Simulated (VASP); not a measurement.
A run of VASP 6.6.1:

The input INCAR:

```
ALGO = Normal
EDIFF = 1E-6
EDIFFG = -0.05
ENCUT = 600
GGA = PS
IBRION = 2
ISIF = 3
ISMEAR = 0
LASPH = True
LCHARG = False
LREAL = False
LWAVE = False
NELM = 100
NSW = 100
PREC = Accurate
SIGMA = 0.1
```

File KPOINTS:

```
k-points
0
Gamma
  6 6 6
```

File POSCAR:

```
ScAlN2
1.0
   -3.3310000000      0.0000000000      0.0000000000
    0.0000000000      5.7694612400      0.0000000000
    1.6655000000     -2.8847306200     -5.1410000000
Sc Al N
2 2 4
Direct
    0.0000000000      0.3333333300      0.0000000000
    0.7500000000      0.4166666700      0.5000000000
    0.5000000000      0.8333333300      0.0000000000
    0.2500000000      0.9166666700      0.5000000000
    0.8090000000      0.1423333300      0.6180000000
    0.3090000000      0.6423333300      0.6180000000
    0.5590000000      0.2256666700      0.1180000000
    0.0590000000      0.7256666700      0.1180000000
```

Potentials or basis: VASP PAW PBE potentials, release 64 (Sc_sv, Al, N).

The run is started by

```bash
$ cat potpaw_PBE.64/Sc_sv/POTCAR potpaw_PBE.64/Al/POTCAR potpaw_PBE.64/N/POTCAR > POTCAR
$ mpirun -np 1 vasp_std > vasp.out
```

Hardware: 1 thread of Intel(R) Xeon(R) 6975P-C (Granite Rapids) (shared host).

Problem. How long does it take, and how much memory?

Solution. Wall time 48 min on 1 thread of Intel(R) Xeon(R) 6975P-C (Granite Rapids) (shared host), peak memory 0.4 GiB. Counts: scf iterations 313, k points 68, ion steps 37.
